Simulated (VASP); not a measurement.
Write the native input for VASP 6.6.1 that does the following.

* Task: single point
* Functional: r2SCAN
* Potentials or basis: VASP PAW PBE potentials, release 64 (F, Li_sv, Cl)
* Cutoff: 830 eV
* k mesh: 5 × 5 × 5
* Occupations: gaussian, width 0.01 eV
* Spin: no spin polarisation
* Dipole correction: no
* Further INCAR settings: ALGO = Normal; EDIFF = 1e-06; NBANDS = 18

Crystal: Li2ClF.

```
F Li Cl
1.0
     3.34315    0.00000    0.00000
     0.00000    3.34315    0.00000
     0.00000    0.00000    4.60128
F Li Cl
1 2 1
Direct
  0.00000 0.00000 0.00000
  0.00000 0.00000 0.50000
  0.50000 0.50000 0.00000
  0.50000 0.50000 0.50000
```

These files were run (other wordings do the same):

POSCAR

```
Li2ClF
1.0
    3.3431460528      0.0000000000      0.0000000000
    0.0000000000      3.3431460528      0.0000000000
    0.0000000000      0.0000000000      4.6012771269
F Li Cl
1 2 1
Direct
    0.0000000000      0.0000000000      0.0000000000
    0.0000000000      0.0000000000      0.5000000000
    0.5000000000      0.5000000000      0.0000000000
    0.5000000000      0.5000000000      0.5000000000
```

INCAR.step1

```
  PREC = Accurate
  ENCUT = 830
  ISMEAR = 0
  SIGMA = 0.01
  LREAL = F
  LASPH = T
  NELM = 120
  NBANDS = 18
  GGA = PE
  ALGO = Normal
  EDIFF = 1E-5
  LWAVE = T
  LCHARG = F
  GGA_COMPAT = F
```

INCAR.step2

```
  PREC = Accurate
  ENCUT = 830
  EDIFF = 1E-6
  ISMEAR = 0
  SIGMA = 0.01
  LREAL = F
  LASPH = T
  NELM = 120
  ALGO = Normal
  ISIF = 2
  LWAVE = F
  LCHARG = F
  METAGGA = R2SCAN
  LMIXTAU = T
  NBANDS = 18
  ISTART = 1
  GGA_COMPAT = F
```

KPOINTS

```
regular mesh
0
Gamma
  5 5 5
```

Potentials or basis: VASP PAW PBE potentials, release 64 (F, Li_sv, Cl).

Command:

```console
$ cat potpaw_PBE.64/F/POTCAR potpaw_PBE.64/Li_sv/POTCAR potpaw_PBE.64/Cl/POTCAR > POTCAR
$ cp INCAR.step1 INCAR
$ mpirun -np 1 vasp_std > vasp.out
$ cp INCAR.step2 INCAR
$ mpirun -np 1 vasp_std > vasp.out
```

Results of the run:

```yaml
Pressure: -0.4 GPa
Band_gap_on_the_k_mesh: 7.71 eV (least direct gap 7.72 eV)
```

Caveat: the PAW data sets were made with another functional, which shifts forces and pressure a little.

Wall time 2.9 min on 1 thread of Intel Xeon 8481C (shared host), peak memory 0.23 GiB.
